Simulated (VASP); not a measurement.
Write the native input for VASP 6.6.1 that does the following.

```yaml
Task: single point
Functional: PBEsol
Potentials_or_basis: VASP PAW PBE potentials, release 64 (Al, P)
Cutoff: 520 eV
k_mesh: 3 × 4 × 1
Occupations: fermi-dirac, width 0.1 eV
Spin: no spin polarisation
Dipole_correction: no
Further_INCAR_settings: LREAL = Auto; ALGO = Normal; EDIFF = 1e-06; NBANDS = 48
```

The structure of Al20P lies in POSCAR:

```
Al20P
1.0
    8.1000000000      0.0000000000      0.0000000000
    0.0000000000      5.7275650000      0.0000000000
    0.0000000000      0.0000000000     18.7275650000
Al P
20 1
Direct
    0.0000000000      0.0000000000      0.0533972249
    0.5000000000      0.0000000000      0.0533972249
    0.0000000000      0.5000000873      0.0533972249
    0.5000000000      0.5000000873      0.0533972249
    0.2500000000      0.2499999564      0.1298561772
    0.7500000000      0.2499999564      0.1298561772
    0.2500000000      0.7500000436      0.1298561772
    0.7500000000      0.7500000436      0.1298561772
   -0.0001008642     -0.0000799642      0.2024005790
    0.5000911111     -0.0000848528      0.2024129138
   -0.0014827160      0.5000046267      0.2032673762
    0.5014758025      0.4999988651      0.2032478328
    0.2499817284      0.2456618127      0.2722563238
    0.7499954321      0.2355866760      0.2816441967
    0.2499888889      0.7545311140      0.2722174506
    0.7500002469      0.7643167734      0.2819231438
    0.0254350617      0.0002098623      0.3484066936
    0.4745004938      0.0001941488      0.3484139556
    0.0389279012      0.5003183726      0.3525554977
    0.4609741975      0.5002893900      0.3525344592
   -0.2500787654      0.4980811217      0.3818693995
```

The input as run:

INCAR

```
SYSTEM = Al20P
  PREC = Accurate
  ENCUT = 520
  EDIFF = 1E-6
  ISMEAR = -1
  SIGMA = 0.1
  LREAL = Auto
  LASPH = .TRUE.
  NELM = 100
  ALGO = Normal
  ISIF = 2
  LWAVE = .FALSE.
  LCHARG = .FALSE.
  GGA = PS
  NBANDS = 48
```

KPOINTS

```
Automatic mesh
0
G
  3 4 1
  0 0 0
```

Potentials or basis: VASP PAW PBE potentials, release 64 (Al, P).

Launch:

```bash
$ cat potpaw_PBE.64/Al/POTCAR potpaw_PBE.64/P/POTCAR > POTCAR
$ mpirun -np 1 vasp_std > vasp.out
```

It gave:

```yaml
Largest_force: 0.513 eV/Å
Band_gap_on_the_k_mesh: zero (an odd number of electrons rules out a gap without spin polarisation)
```

Caveat: the PAW data sets were made with another functional, which shifts forces and pressure a little.

Wall time 15 min on 1 thread of Intel Xeon 8259CL, on a shared host, peak memory 0.83 GiB.
